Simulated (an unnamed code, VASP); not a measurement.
# TePtSe3: VASP beside the unnamed code

The input INCAR:

```
SYSTEM = TePtSe3
ALGO = Normal ; EDIFF = 1E-6
ENCUT = 520 ; GGA = PE
ISIF = 2 ; ISMEAR = 0
LASPH = .True. ; LCHARG = .False.
LREAL = .False. ; LWAVE = .False.
NBANDS = 25 ; NELM = 100
PREC = Accurate ; SIGMA = 0.1
```

The input KPOINTS:

```
k-points
0
Gamma
  4 4 4
  0 0 0
```

The input POSCAR:

```
TePtSe3
1.0
    5.2531949000      0.0000000000      0.0000000000
    0.0000000000      5.2531949000      0.0000000000
    0.0000000000      0.0000000000      5.2531949000
Te Pt Se
1 1 3
Direct
    0.5000000000      0.5000000000      0.5000000000
    0.0000000000      0.0000000000      0.0000000000
    0.5000000000      0.0000000000      0.0000000000
    0.0000000000      0.5000000000      0.0000000000
    0.0000000000      0.0000000000      0.5000000000
```

Input for the unnamed code:

```yaml
crystal:
  lattice:
    - [5.2531949, 0.0, 0.0]
    - [0.0, 5.2531949, 0.0]
    - [0.0, 0.0, 5.2531949]
  atoms:
    - { symbol: Te, position: [0.5, 0.5, 0.5] }
    - { symbol: Pt, position: [0.0, 0.0, 0.0] }
    - { symbol: Se, position: [0.5, 0.0, 0.0] }
    - { symbol: Se, position: [0.0, 0.5, 0.0] }
    - { symbol: Se, position: [0.0, 0.0, 0.5] }
basis:
  ecutwfc: 420
kpoints:
  mp_grid: { grid: [4, 4, 4] }
hamiltonian:
  xc: pbe
scf:
  occupations: { method: gaussian, width: 0.1 }
  lower_state_search: "off"
output:
  forces: true
  stress: true
  eigenvalues: true
```

Alike in both runs: task single point; functional PBE; k mesh 4 × 4 × 4; occupations gaussian, width 0.1 eV; no spin polarisation.

|  | VASP | unnamed code |
| --- | --- | --- |
| version | VASP 6.6.1 | unnamed code |
| potentials or method | VASP PAW PBE potentials, release 64 (Te, Pt, Se) | scalar-relativistic, plane waves, PAW |
| plane-wave cutoff (eV) | 520 | 420 |
| valence electrons in the cell | 34 | 82 |

|  | VASP | unnamed code | unnamed code less VASP |
| --- | --- | --- | --- |
| gap on the k mesh at the Fermi level (eV) | none | none | - |
| pressure (GPa) | -8.5 | -8.5 | +0.03 |

A gap of «none» marks a metal or a gap that the smearing closes. The functional is the same, so the differences come from potentials, cutoffs and numerics. VASP's potentials hold 34 valence electrons a cell and the unnamed code's 82, so a difference there can come from the potentials and not from the codes.

Spin-orbit coupling is off throughout.

How long it took:

- unnamed code: 2.2 s of wall time on 1 thread of an Intel Xeon 6975P-C (Granite Rapids), started by `dft run input.yaml --threads 1 --pin off --max-ram 2560MiB --backend cpu --events-out ev --progress --plain --runs-dir out`.

Each time is that of a single run on a shared host, so it is rough. A run may also have computed things that aren't shown. The unnamed code was a development build. These times show the scale of the cost.
